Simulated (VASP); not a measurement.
# WSeS in VASP: single point with LDA

Aim: the single point of WSeS with LDA.

All numbers are computed with VASP 6.6.1; they aren't measurements. Logs are shortened: lines on timing, memory, paths and dates and some standing lists are left out, and cuts for length are marked.

## Step 1: The cell of the first run

The cell holds a slab with vacuum, 3 atoms: a = 3.202 Å, b = 3.202 Å, c = 25.780 Å, α = 90.00°, β = 90.00°, γ = 120.00°.

## Step 2: Single point, LDA

File INCAR:

```
PREC = Accurate ; ENCUT = 400
EDIFF = 1E-6 ; ISMEAR = 0
SIGMA = 0.04 ; LREAL = False
LASPH = True ; NELM = 120
ALGO = Normal ; ISIF = 2
LWAVE = False ; LCHARG = False
LDIPOL = True ; IDIPOL = 3
DIPOL = 0.5 0.5 0.357 ; NBANDS = 20
GGA_COMPAT = False ; NELMDL = -8
```

File KPOINTS:

```
regular mesh
0
Gamma
  12 12 1
```

File POSCAR:

```
WSeS
1.0
    3.2024701752      0.0000000000      0.0000000000
   -1.6012350876      2.7734205266      0.0000000000
    0.0000000000      0.0000000000     25.7800000000
S W Se
1 1 1
Direct
    0.6666666667      0.3333333333      0.2958790290
    0.3333333333      0.6666666667      0.3548788889
    0.6666666667      0.3333333333      0.4204713428
```

Potentials or basis: VASP PAW LDA potentials, release 64 (S, W_sv, Se).

Run with:

```bash
> cat potpaw_LDA.64/S/POTCAR potpaw_LDA.64/W_sv/POTCAR potpaw_LDA.64/Se/POTCAR > POTCAR
> mpirun -np 1 vasp_std > vasp.out
```

OUTCAR:

```text
PREC = Accurate
   ENCUT = 400
   EDIFF = 1E-6
   ISMEAR = 0
   LREAL = False
   LASPH = True
   NELM = 120
   ISIF = 2
   NELMDL = -8

 ion  position               nearest neighbor table
   1  0.667  0.333  0.296-   2 2.39   2 2.39   2 2.39
   2  0.333  0.667  0.355-   1 2.39   1 2.39   1 2.39   3 2.51   3 2.51   3 2.51
   3  0.667  0.333  0.420-   2 2.51   2 2.51   2 2.51

  LATTYP: Found a hexagonal cell.
 ALAT       =     3.2024701752
 C/A-ratio  =     8.0500359378

  Lattice vectors:

 A1 = (   3.2024701752,   0.0000000000,   0.0000000000)
 A2 = (  -1.6012350876,   2.7734205266,   0.0000000000)
 A3 = (   0.0000000000,   0.0000000000,  25.7800000000)

Analysis of symmetry for initial positions (statically):
=====================================================================
 Subroutine PRICEL returns:
 Original cell was already a primitive cell.

 Routine SETGRP: Setting up the symmetry group for a
 hexagonal supercell.

 Subroutine GETGRP returns: Found  6 space group operations
 (whereof  6 operations were pure point group operations)
 out of a pool of 24 trial point group operations.

The static configuration has the point symmetry C_3v.

Analysis of symmetry for dynamics (positions and initial velocities):
=====================================================================
 Subroutine PRICEL returns:
 Original cell was already a primitive cell.

 Routine SETGRP: Setting up the symmetry group for a
 hexagonal supercell.

 Subroutine GETGRP returns: Found  6 space group operations
 (whereof  6 operations were pure point group operations)
 out of a pool of 24 trial point group operations.

The dynamic configuration has the point symmetry C_3v.

 Subroutine INISYM returns: Found  6 space group operations
 (whereof  6 operations are pure point group operations),
 and found     1 'primitive' translations

----------------------------------------------------------------------------------------

                                     Primitive cell

  volume of cell :     228.9727

  direct lattice vectors                    reciprocal lattice vectors
     3.202470175  0.000000000  0.000000000     0.312258958  0.180282793  0.000000000
    -1.601235088  2.773420527  0.000000000     0.000000000  0.360565587  0.000000000
     0.000000000  0.000000000 25.780000000     0.000000000  0.000000000  0.038789760

  length of vectors
     3.202470175  3.202470175 25.780000000     0.360565587  0.360565587  0.038789760

  position of ions in fractional coordinates (direct lattice)
     0.666666667  0.333333333  0.295879029
     0.333333333  0.666666667  0.354878889
     0.666666667  0.333333333  0.420471343

  ion indices of the primitive-cell ions
   primitive index   ion index
                 1           1
                 2           2
                 3           3

----------------------------------------------------------------------------------------

 KPOINTS: regular mesh

Automatic generation of k-mesh.
 Grid dimensions read from file:
 generate k-points for:   12   12    1

 Generating k-lattice:

  Cartesian coordinates                     Fractional coordinates (reciprocal lattice)
     0.026021580  0.015023566  0.000000000     0.083333333 -0.000000000  0.000000000
     0.000000000  0.030047132  0.000000000     0.000000000  0.083333333  0.000000000
     0.000000000  0.000000000  0.038789760     0.000000000  0.000000000  1.000000000

  Length of vectors
     0.030047132  0.030047132  0.038789760

  Shift w.r.t. Gamma in fractional coordinates (k-lattice)
     0.000000000  0.000000000  0.000000000

 Subroutine IBZKPT returns following result:
 ===========================================

 Found     19 irreducible k-points:

 Following reciprocal coordinates:
            Coordinates               Weight
  0.000000  0.000000  0.000000      1.000000
  0.083333  0.000000  0.000000      6.000000
  0.166667  0.000000  0.000000      6.000000
  0.250000 -0.000000  0.000000      6.000000
  0.333333  0.000000  0.000000      6.000000
  0.416667  0.000000  0.000000      6.000000
[... 11 lines left out ...]
  0.333333  0.250000  0.000000     12.000000
  0.333333  0.333333  0.000000      2.000000
   k-points           NKPTS =     19   k-points in BZ     NKDIM =     19   number of bands    NBANDS=     20
   number of dos      NEDOS =    301   number of ions     NIONS =      3
   total plane-waves  NPLWV =  96768
   dimension x,y,z NGX =    24 NGY =   24 NGZ =  168
   dimension x,y,z NGXF=    48 NGYF=   48 NGZF=  336
   ions per type =               1   1   1
   NGX,Y,Z   is equivalent  to a cutoff of  12.46, 12.46, 10.83 a.u.
   NGXF,Y,Z  is equivalent  to a cutoff of  24.92, 24.92, 21.67 a.u.
 SYSTEM =  unknown system
   PREC   = accura    normal or accurate (medium, high low for compatibility)
   ISTART =      0    job   : 0-new  1-cont  2-samecut
   ICHARG =      2    charge: 1-file 2-atom 10-const
   ISPIN  =      1    spin polarized calculation?
   LNONCOLLINEAR =      F non collinear calculations
   LSORBIT =      F    spin-orbit coupling
   LASPH  =      T    aspherical Exc in radial PAW
   ENCUT  =  400.0 eV  29.40 Ry    5.42 a.u.   5.22  5.22 42.04*2*pi/ulx,y,z
   NELM   =    120;   NELMIN=  2; NELMDL= -8     # of ELM steps
   EDIFF  = 0.1E-05   stopping-criterion for ELM
   LREAL  =      F    real-space projection
   EDIFFG = 0.1E-04   stopping-criterion for IOM
   NSW    =      0    number of steps for IOM
   IBRION =     -1    ionic relax: 0-MD 1-quasi-New 2-CG
   NFREE  =      0    steps in history (QN), initial steepest desc. (CG)
   ISIF   =      2    stress and relaxation
   ISYM   =      2    0-nonsym 1-usesym 2-fastsym
   POTIM  = 0.5000    time-step for ionic-motion
   TEBEG  =    0.0;   TEEND  =   0.0 temperature during run
   PSTRESS=    0.0 pullay stress
   NELECT =      26.0000    total number of electrons
   NUPDOWN=      -1.0000    fix difference up-down
   EMIN   =  10.00;   EMAX   =-10.00  energy-range for DOS
   EFERMI =   0.00;   METHOD = LEGACY
   ISMEAR =     0;   SIGMA  =   0.04  broadening in eV -4-tet -1-fermi 0-gaus
   EFERMI_NEDOS =   21; number of points for ismear=-14 and -15
   IALGO  =     38    algorithm
   IMIX   =      4    mixing-type and parameters
     AMIX     =   0.40;   BMIX     =  1.00
     AMIX_MAG =   1.60;   BMIX_MAG =  1.00
  volume/ion in A,a.u.               =      76.32       515.06
  Fermi-wavevector in a.u.,A,eV,Ry     =   0.792753  1.498086  8.550687  0.628458
  Thomas-Fermi vector in A             =   1.898554
   LORBIT       =      0    0 simple, 1 ext, 2 COOP (PROOUT), +10 PAW based schemes
   GGA     = CA    functional components
   LHFCALC =     F    Hartree Fock is set to
   AEXX    =    0.0000 exact exchange contribution
   IVDW    =     0    specifies the selected vdW correction
   LEPSILON=     F    determine dielectric tensor
   LRPA    =     F    only Hartree local field effects (RPA)
 non-spin polarized calculation
 Gauss-broadening in eV      SIGMA  =   0.04
  energy-cutoff  :      400.00
  volume of cell :      228.97
 maximum number of plane-waves:      4196
 NGX is ok and might be reduce to    24
   NGX = 11   NGY = 11   NGZ = 85

 dipolmoment           0.000000      0.000000      0.000017 electrons x Angstroem

 number of electron      26.0000001 magnetization

 dipolmoment           0.000000      0.000000     -0.032810 electrons x Angstroem

 Free energy of the ion-electron system (eV)
  ---------------------------------------------------
  ext. energy  EPLUGINS =         0.00000000
  ---------------------------------------------------
  free energy    TOTEN  =       -25.10858799 eV

  energy without entropy =      -25.10858799  energy(sigma->0) =      -25.10858799

 E-fermi :  -2.4233     XC(G=0):  -3.1471

 val. band max:       -2.7352870531   @ k =   0.3333   0.3333   0.0000
 cond. band min:      -0.9240611214   @ k =   0.3333   0.3333   0.0000
 fundamental gap:      1.8112259317
 Fermi energy:        -2.4232749770

 k-point     1 :       0.0000    0.0000    0.0000
  band No.  band energies     occupation
      1     -76.1803      2.00000
      2     -40.7262      2.00000
      3     -40.5432      2.00000
      4     -40.5432      2.00000
      5     -17.6561      2.00000
      6     -16.0166      2.00000
[... 12 lines left out ...]
     19       2.6661      0.00000
     20       2.9310      0.00000

 k-point     2 :       0.0833    0.0000    0.0000
  band No.  band energies     occupation
      1     -76.1792      2.00000
      2     -40.7221      2.00000
      3     -40.5653      2.00000
      4     -40.5483      2.00000
      5     -17.5412      2.00000
      6     -15.9665      2.00000
[... 12 lines left out ...]
     19       2.9411      0.00000
     20       3.0767      0.00000

 k-point     3 :       0.1667    0.0000    0.0000
  band No.  band energies     occupation
      1     -76.1763      2.00000
      2     -40.7109      2.00000
      3     -40.6251      2.00000
      4     -40.5622      2.00000
      5     -17.2123      2.00000
      6     -15.8238      2.00000
[... 12 lines left out ...]
     19       3.4022      0.00000
     20       3.4984      0.00000

 k-point     4 :       0.2500   -0.0000    0.0000
  band No.  band energies     occupation
      1     -76.1723      2.00000
      2     -40.7059      2.00000
      3     -40.6954      2.00000
      4     -40.5812      2.00000
      5     -16.7190      2.00000
      6     -15.6134      2.00000
[... 314 lines left out ...]
 k-point    18 :       0.3333    0.2500    0.0000
  band No.  band energies     occupation
      1     -76.1628      2.00000
      2     -40.8090      2.00000
      3     -40.7121      2.00000
      4     -40.6589      2.00000
      5     -15.2496      2.00000
      6     -14.9617      2.00000
[... 12 lines left out ...]
     19       4.8683      0.00000
     20       6.1340      0.00000

 k-point    19 :       0.3333    0.3333    0.0000
  band No.  band energies     occupation
      1     -76.1623      2.00000
      2     -40.7840      2.00000
      3     -40.7505      2.00000
      4     -40.6568      2.00000
      5     -15.1575      2.00000
      6     -14.9069      2.00000
[... 12 lines left out ...]
     19       4.1999      0.00000
     20       6.3912      0.00000

------------------------ aborting loop because EDIFF is reached ----------------------------------------

 vacuum level on the upper side and lower side of the slab       (xc-potential included)        -0.334         0.319

  FORCE on cell =-STRESS in cart. coord.  units (eV):
  Direction    XX          YY          ZZ          XY          YZ          ZX
  --------------------------------------------------------------------------------------
  -------------------------------------------------------------------------------------
  Total       -0.3089101     -0.3089101      0.2411943     -0.0000000      0.0000000      0.0000000
  in kB       -2.1615183     -2.1615183      1.6876949     -0.0000000      0.0000000      0.0000000
  external PRESSURE =      -0.8784472 kB  Pullay stress =       0.0000000 kB

 VOLUME and BASIS-vectors are now :
 -----------------------------------------------------------------------------
  energy-cutoff  :      400.00
  volume of cell :      228.97
      direct lattice vectors                 reciprocal lattice vectors
     3.202470175  0.000000000  0.000000000     0.312258958  0.180282793  0.000000000
    -1.601235088  2.773420527  0.000000000     0.000000000  0.360565587  0.000000000
     0.000000000  0.000000000 25.780000000     0.000000000  0.000000000  0.038789760

 POSITION                                       TOTAL-FORCE (eV/Angst)
 -----------------------------------------------------------------------------------
      1.60124      0.92447      7.62776         0.000000     -0.000000     -0.043594
     -0.00000      1.84895      9.14878        -0.000000      0.000000     -0.075578
      1.60124      0.92447     10.83975         0.000000      0.000000      0.119172
 -----------------------------------------------------------------------------------
    total drift:                               -0.000000      0.000000      0.000199

  FREE ENERGIE OF THE ION-ELECTRON SYSTEM (eV)
  ---------------------------------------------------
  free  energy   TOTEN  =       -25.1085879880 eV

  energy  without entropy=      -25.1085879880  energy(sigma->0) =      -25.10858799

 vacuum level on the upper side and lower side of the slab         2.618         3.288
```

Run time: 91 s. Hardware: 1 thread of Intel Xeon 8481C, shared host; peak memory 0.27 GiB.

Results:

| Quantity | Value |
| --- | --- |
| Free energy | -25.1086 eV |
| Largest force | 0.119 eV/Å |
| Band gap on the k mesh | 1.81 eV |

Forces in eV/Å, atoms in the order of the input:
```
S    0.000  0.000 -0.044
W    0.000  0.000 -0.076
Se   0.000  0.000  0.119
```

Levels at points of the mesh, in eV from the valence-band top:
| k point | band 11 | band 12 | band 13 | band 14 | band 15 | band 16 |
| --- | --- | --- | --- | --- | --- | --- |
| (0.00, 0.00, 0.00) | -1.26 | -1.26 | -0.10 | 3.07 | 3.07 | 3.38 |
| (0.50, 0.00, 0.00) | -2.10 | -0.92 | -0.88 | 2.78 | 3.11 | 3.95 |

Caveat: spin-orbit coupling is left out, which moves the levels of the heavy elements.
